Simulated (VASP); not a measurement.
# C5N (F-43m) in VASP: notebook, part 2 of 3

VASP 6.6.1. Earlier steps stand in the parts before.

### Step 3. Single point, PBE

This run uses another cell than the first one, of 8.25 Å³/atom.

File INCAR:

```
PREC = Accurate ; ENCUT = 600
EDIFF = 1E-6 ; ISMEAR = 0
SIGMA = 0.1 ; LREAL = F
LASPH = T ; NELM = 120
ALGO = Normal ; ISIF = 2
LWAVE = F ; LCHARG = F
GGA = PE ; NBANDS = 22
GGA_COMPAT = F
```

File KPOINTS:

```
regular mesh
0
Gamma
  6 6 6
```

File POSCAR:

```
C5N
1.0
    0.0000000000      2.9139175111      2.9139175111
    2.9139175111      0.0000000000      2.9139175111
    2.9139175111      2.9139175111      0.0000000000
C N
5 1
Direct
    0.7500000000      0.7500000000      0.7500000000
    0.4037674998      0.4037674998      0.7886975006
    0.4037674998      0.7886975006      0.4037674998
    0.4037674998      0.4037674998      0.4037674998
    0.7886975006      0.4037674998      0.4037674998
    0.0000000000      0.0000000000      0.0000000000
```

Potentials or basis: VASP PAW PBE potentials, release 64 (C, N).

The run is started by

```
> cat potpaw_PBE.64/C/POTCAR potpaw_PBE.64/N/POTCAR > POTCAR
> mpirun -np 1 vasp_std > vasp.out
```

OUTCAR:

```text
PREC = Accurate
   ENCUT = 600
   EDIFF = 1E-6
   ISMEAR = 0
   LREAL = F
   LASPH = T
   NELM = 120
   ISIF = 2
   GGA = PE

 ion  position               nearest neighbor table
   1  0.750  0.750  0.750-
   2  0.404  0.404  0.789-   3 1.59   4 1.59   5 1.59
   3  0.404  0.789  0.404-   2 1.59   4 1.59   5 1.59
   4  0.404  0.404  0.404-   2 1.59   3 1.59   5 1.59
   5  0.789  0.404  0.404-   2 1.59   3 1.59   4 1.59
   6  0.000  0.000  0.000-

  LATTYP: Found a face centered cubic cell.
 ALAT       =     5.8278350222

  Lattice vectors:

 A1 = (   0.0000000000,   2.9139175111,   2.9139175111)
 A2 = (   2.9139175111,   0.0000000000,   2.9139175111)
 A3 = (   2.9139175111,   2.9139175111,   0.0000000000)

Analysis of symmetry for initial positions (statically):
=====================================================================
 Subroutine PRICEL returns:
 Original cell was already a primitive cell.

 Routine SETGRP: Setting up the symmetry group for a
 face centered cubic supercell.

 Subroutine GETGRP returns: Found 24 space group operations
 (whereof 24 operations were pure point group operations)
 out of a pool of 48 trial point group operations.

The static configuration has the point symmetry T_d .

Analysis of symmetry for dynamics (positions and initial velocities):
=====================================================================
 Subroutine PRICEL returns:
 Original cell was already a primitive cell.

 Routine SETGRP: Setting up the symmetry group for a
 face centered cubic supercell.

 Subroutine GETGRP returns: Found 24 space group operations
 (whereof 24 operations were pure point group operations)
 out of a pool of 48 trial point group operations.

The dynamic configuration has the point symmetry T_d .

 Subroutine INISYM returns: Found 24 space group operations
 (whereof 24 operations are pure point group operations),
 and found     1 'primitive' translations

----------------------------------------------------------------------------------------

                                     Primitive cell

  volume of cell :      49.4837

  direct lattice vectors                    reciprocal lattice vectors
     0.000000000  2.913917511  2.913917511    -0.171590307  0.171590307  0.171590307
     2.913917511  0.000000000  2.913917511     0.171590307 -0.171590307  0.171590307
     2.913917511  2.913917511  0.000000000     0.171590307  0.171590307 -0.171590307

  length of vectors
     4.120901664  4.120901664  4.120901664     0.297203130  0.297203130  0.297203130

  position of ions in fractional coordinates (direct lattice)
     0.750000000  0.750000000  0.750000000
     0.403767500  0.403767500  0.788697501
     0.403767500  0.788697501  0.403767500
     0.403767500  0.403767500  0.403767500
     0.788697501  0.403767500  0.403767500
     0.000000000  0.000000000  0.000000000

  ion indices of the primitive-cell ions
   primitive index   ion index
                 1           1
                 2           2
                 3           3
                 4           4
                 5           5
                 6           6

----------------------------------------------------------------------------------------
[... 27 lines left out ...]
  0.000000  0.000000  0.000000      1.000000
  0.166667  0.000000  0.000000      8.000000
  0.333333  0.000000  0.000000      8.000000
  0.500000  0.000000  0.000000      4.000000
  0.166667  0.166667  0.000000      6.000000
  0.333333  0.166667  0.000000     24.000000
[... 8 lines left out ...]
 -0.333333  0.333333  0.166667     24.000000
 -0.333333  0.500000  0.166667     12.000000
   k-points           NKPTS =     16   k-points in BZ     NKDIM =     16   number of bands    NBANDS=     22
   number of dos      NEDOS =    301   number of ions     NIONS =      6
   total plane-waves  NPLWV =  46656
   dimension x,y,z NGX =    36 NGY =   36 NGZ =   36
   dimension x,y,z NGXF=    72 NGYF=   72 NGZF=   72
   ions per type =               5   1
   NGX,Y,Z   is equivalent  to a cutoff of  14.52, 14.52, 14.52 a.u.
   NGXF,Y,Z  is equivalent  to a cutoff of  29.05, 29.05, 29.05 a.u.
 SYSTEM =  unknown system
   PREC   = accura    normal or accurate (medium, high low for compatibility)
   ISTART =      0    job   : 0-new  1-cont  2-samecut
   ICHARG =      2    charge: 1-file 2-atom 10-const
   ISPIN  =      1    spin polarized calculation?
   LNONCOLLINEAR =      F non collinear calculations
   LSORBIT =      F    spin-orbit coupling
   LASPH  =      T    aspherical Exc in radial PAW
   ENCUT  =  600.0 eV  44.10 Ry    6.64 a.u.   8.23  8.23  8.23*2*pi/ulx,y,z
   NELM   =    120;   NELMIN=  2; NELMDL= -5     # of ELM steps
   EDIFF  = 0.1E-05   stopping-criterion for ELM
   LREAL  =      F    real-space projection
   EDIFFG = 0.1E-04   stopping-criterion for IOM
   NSW    =      0    number of steps for IOM
   IBRION =     -1    ionic relax: 0-MD 1-quasi-New 2-CG
   NFREE  =      0    steps in history (QN), initial steepest desc. (CG)
   ISIF   =      2    stress and relaxation
   ISYM   =      2    0-nonsym 1-usesym 2-fastsym
   POTIM  = 0.5000    time-step for ionic-motion
   TEBEG  =    0.0;   TEEND  =   0.0 temperature during run
   PSTRESS=    0.0 pullay stress
   NELECT =      25.0000    total number of electrons
   NUPDOWN=      -1.0000    fix difference up-down
   EMIN   =  10.00;   EMAX   =-10.00  energy-range for DOS
   EFERMI =   0.00;   METHOD = LEGACY
   ISMEAR =     0;   SIGMA  =   0.10  broadening in eV -4-tet -1-fermi 0-gaus
   EFERMI_NEDOS =   21; number of points for ismear=-14 and -15
   IALGO  =     38    algorithm
   IMIX   =      4    mixing-type and parameters
     AMIX     =   0.40;   BMIX     =  1.00
     AMIX_MAG =   1.60;   BMIX_MAG =  1.00
  volume/ion in A,a.u.               =       8.25        55.66
  Fermi-wavevector in a.u.,A,eV,Ry     =   1.303870  2.463957 23.130947  1.700077
  Thomas-Fermi vector in A             =   2.434843
   LORBIT       =      0    0 simple, 1 ext, 2 COOP (PROOUT), +10 PAW based schemes
   GGA     = PE    functional components
   LHFCALC =     F    Hartree Fock is set to
   AEXX    =    0.0000 exact exchange contribution
   IVDW    =     0    specifies the selected vdW correction
   LEPSILON=     F    determine dielectric tensor
   LRPA    =     F    only Hartree local field effects (RPA)
 non-spin polarized calculation
 Gauss-broadening in eV      SIGMA  =   0.10
  energy-cutoff  :      600.00
  volume of cell :       49.48
 maximum number of plane-waves:      1676
 NGX is ok and might be reduce to    36

 number of electron      25.0000000 magnetization

 Free energy of the ion-electron system (eV)
  ---------------------------------------------------
  ext. energy  EPLUGINS =         0.00000000
  ---------------------------------------------------
  free energy    TOTEN  =       -28.74742615 eV

  energy without entropy =      -28.72836386  energy(sigma->0) =      -28.73789501

 E-fermi :   4.9494     XC(G=0): -11.8186

 val. band max:        4.9447558222   @ k =   0.3333   0.0000   0.0000
 cond. band min:       4.9938905265   @ k =   0.3333   0.3333   0.0000
 fundamental gap:      0.0491347043
 Fermi energy:         4.9494123839

 k-point     1 :       0.0000    0.0000    0.0000
  band No.  band energies     occupation
      1     -15.6147      2.00000
      2      -8.7658      2.00000
      3      -3.6378      2.00000
      4      -3.6378      2.00000
      5      -3.6378      2.00000
      6      -3.5848      2.00000
[... 389 lines left out ...]
     21      12.0411      0.00000
     22      14.8409      0.00000

------------------------ aborting loop because EDIFF is reached ----------------------------------------

  FORCE on cell =-STRESS in cart. coord.  units (eV):
  Direction    XX          YY          ZZ          XY          YZ          ZX
  --------------------------------------------------------------------------------------
  -------------------------------------------------------------------------------------
  Total        0.1000215      0.1000215      0.1000215     -0.0000000      0.0000000     -0.0000000
  in kB        3.2384865      3.2384865      3.2384865     -0.0000000      0.0000000     -0.0000000
  external PRESSURE =       3.2384865 kB  Pullay stress =       0.0000000 kB

 VOLUME and BASIS-vectors are now :
 -----------------------------------------------------------------------------
  energy-cutoff  :      600.00
  volume of cell :       49.48
      direct lattice vectors                 reciprocal lattice vectors
     0.000000000  2.913917511  2.913917511    -0.171590307  0.171590307  0.171590307
     2.913917511  0.000000000  2.913917511     0.171590307 -0.171590307  0.171590307
     2.913917511  2.913917511  0.000000000     0.171590307  0.171590307 -0.171590307

 POSITION                                       TOTAL-FORCE (eV/Angst)
 -----------------------------------------------------------------------------------
      4.37088      4.37088      4.37088        -0.000000     -0.000000     -0.000000
      3.47474      3.47474      2.35309         0.079929      0.079929     -0.079929
      3.47474      2.35309      3.47474         0.079929     -0.079929      0.079929
      2.35309      2.35309      2.35309        -0.079929     -0.079929     -0.079929
      2.35309      3.47474      3.47474        -0.079929      0.079929      0.079929
      0.00000      0.00000      0.00000        -0.000000     -0.000000     -0.000000
 -----------------------------------------------------------------------------------
    total drift:                                0.000000      0.000000      0.000000

  FREE ENERGIE OF THE ION-ELECTRON SYSTEM (eV)
  ---------------------------------------------------
  free  energy   TOTEN  =       -28.7474261535 eV

  energy  without entropy=      -28.7283638619  energy(sigma->0) =      -28.73789501
```

stdout:

```text
POSCAR found type information on POSCAR C N
 POSCAR found :  2 types and       6 ions
 scaLAPACK will be used
 LDA part: xc-table for (Slater+PW92), standard interpolation
 POSCAR, INCAR and KPOINTS ok, starting setup
 FFT: planning ... GRIDC
 FFT: planning ... GRID_SOFT
 FFT: planning ... GRID
 WAVECAR not read
 entering main loop
```

It took 22 s on 1 thread of Intel Xeon (Emerald Rapids), shared host; peak memory 0.2 GiB.

Results:

* Free energy: -28.7474 eV
* Pressure: 0.3 GPa
* Largest force: 0.138 eV/Å
* Band gap on the k mesh: zero (an odd number of electrons rules out a gap without spin polarisation)

Forces on the atoms (eV/Å):
```
C    0.000  0.000  0.000
C    0.080  0.080 -0.080
C    0.080 -0.080  0.080
C   -0.080 -0.080 -0.080
C   -0.080  0.080  0.080
N    0.000  0.000  0.000
```

Caveat: an odd number of electrons without spin polarisation forces a metal; a magnetic or distorted state may lie lower.

### Step 4. Relaxation of cell and atoms, PBE

File INCAR:

```
PREC = Accurate
ENCUT = 600
EDIFF = 1E-7
ISMEAR = 0
SIGMA = 0.1
LREAL = False
LASPH = True
NELM = 120
ALGO = Normal
ISIF = 3
LWAVE = False
LCHARG = False
GGA = PE
IBRION = 2
NSW = 90
EDIFFG = -0.04
GGA_COMPAT = False
NELMIN = 4
```

File KPOINTS:

```
Automatic mesh
0
Gamma
  6 6 6
```

File POSCAR:

```
C5N
1.0
    0.0000000000      2.9226914364      2.9226914364
    2.9226914364      0.0000000000      2.9226914364
    2.9226914364      2.9226914364      0.0000000000
C N
5 1
Direct
    0.7500000000      0.7500000000      0.7500000000
    0.4042598860      0.4042598860      0.7872203419
    0.4042598860      0.7872203419      0.4042598860
    0.4042598860      0.4042598860      0.4042598860
    0.7872203419      0.4042598860      0.4042598860
    0.0000000000      0.0000000000      0.0000000000
```

The run is started by

```
> cat potpaw_PBE.64/C/POTCAR potpaw_PBE.64/N/POTCAR > POTCAR
> mpirun -np 1 vasp_std > vasp.out
```

Wall time 63 s (1 thread of Intel Xeon 8481C, shared host); peak memory 0.2 GiB.

Results (log left out):

```
Free energy                           : -28.7492 eV
Relaxed volume                        : 8.25 Å³/atom
Relaxed cell                          : a = 4.122 Å, b = 4.122 Å, c = 4.122 Å, α = 60.00°, β = 60.00°, γ = 60.00°
Space group after relaxing (to 0.1 Å) : F-43m (No. 216)
Energy gained by relaxing             : 0.7 meV/atom
Ionic steps                           : 4
Pressure after relaxing               : -0.3 GPa
Largest force after relaxing          : 0.003 eV/Å
Band gap on the k mesh                : zero (an odd number of electrons rules out a gap without spin polarisation)
```

Forces in eV/Å, atoms in the order of the input:
```
C    0.000  0.000  0.000
C   -0.002 -0.002  0.002
C   -0.002  0.002 -0.002
C    0.002  0.002  0.002
C    0.002 -0.002 -0.002
N    0.000  0.000  0.000
```

The path:
| step | energy change (eV) | largest force (eV/Å) | pressure (GPa) | volume (Å³) |
| --- | --- | --- | --- | --- |
| 1 | 0.0000 | 0.2267 | -0.20 | 49.93 |
| 2 | -0.0015 | 0.1705 | -1.62 | 49.86 |
| 3 | -0.0029 | 0.0119 | -1.05 | 49.89 |
| 4 | -0.0044 | 0.0032 | -0.29 | 49.51 |

Final structure:
```
C N
1.0
     0.00000    2.91438    2.91438
     2.91438    0.00000    2.91438
     2.91438    2.91438    0.00000
C N
5 1
Direct
  0.75000 0.75000 0.75000
  0.40342 0.40342 0.78975
  0.40342 0.78975 0.40342
  0.40342 0.40342 0.40342
  0.78975 0.40342 0.40342
  0.00000 0.00000 0.00000
```

Levels at points of the mesh, in eV from the Fermi level:
```
           k point  band 10  band 11  band 12  band 13  band 14  band 15
(0.00, 0.00, 0.00)    -3.72    -2.01    -2.01    -1.81    -1.81    -1.81
(0.50, 0.00, 0.00)    -1.41    -0.57    -0.57     0.79     0.83     0.83
(0.50, 0.50, 0.00)    -1.38    -0.69    -0.68    -0.03     0.20     0.20
```

Caveat: an odd number of electrons without spin polarisation forces a metal; a magnetic or distorted state may lie lower.

(Continued in part 3 of 3.)

The gap in the log of VASP goes by the Fermi energy; the results here count the filled bands.